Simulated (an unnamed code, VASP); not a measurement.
# One calculation of AlIn2N3, two programs

```
Al In N
1.0
     5.22251   -3.00581    0.00000
     5.22251    3.00581    0.00000
     0.00000    0.00000    5.58272
Al In N
2 4 6
Cartesian
  5.2225 0.9530 5.5218
  5.2225 -0.9530 2.7305
  6.9149 -1.9663 5.5131
  3.5302 -1.9663 5.5131
  3.5302 1.9663 2.7218
  6.9149 1.9663 2.7218
  6.7996 -1.9095 2.1494
  3.6454 -1.9095 2.1494
  3.6454 1.9095 4.9407
  6.7996 1.9095 4.9407
  5.2225 0.7946 1.8860
  5.2225 -0.7946 4.6774
```

Change from the starting cell: equal strain along all axes, cell held, atoms relaxed: +1.5 %.

Alike in both runs: functional PBE; k mesh 6 × 6 × 6; occupations gaussian, width 0.02 eV; no spin polarisation.

The unnamed code relaxed the structure, and its values are those at the end. VASP's run is a single point on that final structure, the one shown.

|  | VASP | unnamed code |
| --- | --- | --- |
| version | VASP 6.6.1 | unnamed code |
| potentials or method | VASP PAW PBE potentials, release 64 (Al, In_d, N) | scalar-relativistic, plane waves, PAW |
| plane-wave cutoff (eV) | 520 | 420 |
| valence electrons in the cell | 88 | 88 |

```csv
,VASP,unnamed code,unnamed code less VASP
gap on the k mesh at the Fermi level (eV),0.69,0.70,+0.003
least direct gap on the mesh (eV),0.69,0.70,+0.003
pressure (GPa),-5.8,-5.8,-0.05
rms of the force components (eV/Å),0.013,0.001,-0.0127
```

The unnamed code's warnings: stress scf threshold loose.

How long it took:

- unnamed code: 128 s of wall time on 2 threads of an Arm Neoverse V1, started by `dft run input.yaml --threads 2 --pin off --max-ram 5120MiB --backend cpu --events-out ev --progress --plain --runs-dir out`.

Each time is that of a single run on a host shared with other jobs, which can slow it. The unnamed code's time covers its whole relaxation, of 4 steps. The unnamed code was a development build. These times show the scale of the cost.
